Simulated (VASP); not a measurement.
Set up this calculation in VASP 6.6.1, as the native input.

- Task: single point
- Functional: PBEsol
- Potentials or basis: VASP PAW PBE potentials, release 64 (Be, Se, S)
- Cutoff: 520 eV
- k mesh: 4 × 3 × 2
- Occupations: fermi-dirac, width 0.05 eV
- Spin: no spin polarisation
- Dipole correction: no
- Further INCAR settings: ALGO = Normal; EDIFF = 1e-06; NBANDS = 26

The structure of Be4SeS3 lies in POSCAR:

```
Be4SeS3
1.0
    2.4189980000     -2.4189980000      0.0000000000
    0.0000000000      0.0000000000      4.8379970000
   -4.9652330000     -4.9652330000      0.0000000000
Be Se S
4 1 3
Direct
    0.9880320000      0.0000500000      0.0085810000
    0.0466580000      0.9641030000      0.4806970000
    0.4909190000      0.4921440000      0.7507290000
    0.4993420000      0.4952910000      0.2583360000
    0.0073900000      0.2559960000      0.7372600000
    0.9813610000      0.2454580000      0.2235620000
    0.5336140000      0.7572850000      0.4879630000
    0.4716610000      0.7617520000      0.9995810000
```

These files were run (other wordings do the same):

INCAR

```
PREC = Accurate
ENCUT = 520
EDIFF = 1E-6
ISMEAR = -1
SIGMA = 0.05
LREAL = False
LASPH = True
NELM = 120
ALGO = Normal
ISIF = 2
LWAVE = False
LCHARG = False
GGA = PS
NBANDS = 26
GGA_COMPAT = False
```

KPOINTS

```
regular mesh
0
Gamma
  4 3 2
```

Potentials or basis: VASP PAW PBE potentials, release 64 (Be, Se, S).

Command:

```console
$ cat potpaw_PBE.64/Be/POTCAR potpaw_PBE.64/Se/POTCAR potpaw_PBE.64/S/POTCAR > POTCAR
$ mpirun -np 1 vasp_std > vasp.out
```

It gave:

```yaml
Pressure: 4.3 GPa
Largest_force: 2.544 eV/Å
Band_gap_on_the_k_mesh: 2.25 eV (least direct gap 2.27 eV)
```

Caveat: the k points lie up to 0.46 Å⁻¹ apart; the PAW data sets were made with another functional, which shifts forces and pressure a little.

Wall time 34 s on 1 thread of Intel Xeon 8481C (shared host), peak memory 0.23 GiB.
